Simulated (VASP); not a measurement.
Here is a VASP 6.6.1 calculation.

Contents of INCAR:

```
ALGO = Normal ; EDIFF = 1E-7
EDIFFG = -0.002 ; ENCUT = 600
GGA = CA ; GGA_COMPAT = False
IBRION = 2 ; ISIF = 3
ISMEAR = 0 ; LASPH = True
LCHARG = False ; LREAL = False
LWAVE = False ; NELM = 120
NELMIN = 4 ; NSW = 100
PREC = Accurate ; SIGMA = 0.02
```

KPOINTS

```
k-points
0
Gamma
  8 8 8
```

Contents of POSCAR:

```
BaO
1.0
    0.0000000000      2.7903917100      2.7903917100
    2.7903917100      0.0000000000      2.7903917100
    2.7903917100      2.7903917100      0.0000000000
Ba O
1 1
Direct
    0.0000000000      0.0000000000      0.0000000000
    0.5000000000      0.5000000000      0.5000000000
```

Potentials or basis: VASP PAW LDA potentials, release 64 (Ba_sv, O).

The run is started by

```sh
$ cat potpaw_LDA.64/Ba_sv/POTCAR potpaw_LDA.64/O/POTCAR > POTCAR
$ mpirun -np 1 vasp_std > vasp.out
```

**Question.** Predict the band gap on the k mesh.

**Answer.** 1.70 eV.

**Question.** Estimate the relaxed cell.

**Answer.** a = 3.873 Å, b = 3.873 Å, c = 3.873 Å, α = 60.00°, β = 60.00°, γ = 60.00°.

Final structure:
```yaml
crystal:
  lattice:
    - [0.00000, 2.73895, 2.73895]
    - [2.73895, 0.00000, 2.73895]
    - [2.73895, 2.73895, 0.00000]
  atoms:
    - { symbol: Ba, position: [0.00000, 0.00000, 0.00000] }
    - { symbol: O, position: [0.50000, 0.50000, 0.50000] }
```

Caveat: spin-orbit coupling is left out, which moves the levels of the heavy elements. A k mesh can miss the band edges.

Timing: the LDA cell relaxation behind this (2 atoms in its input) took 32 s on one MPI rank of Intel Xeon Platinum 8488C (Sapphire Rapids). The host was shared with other jobs.
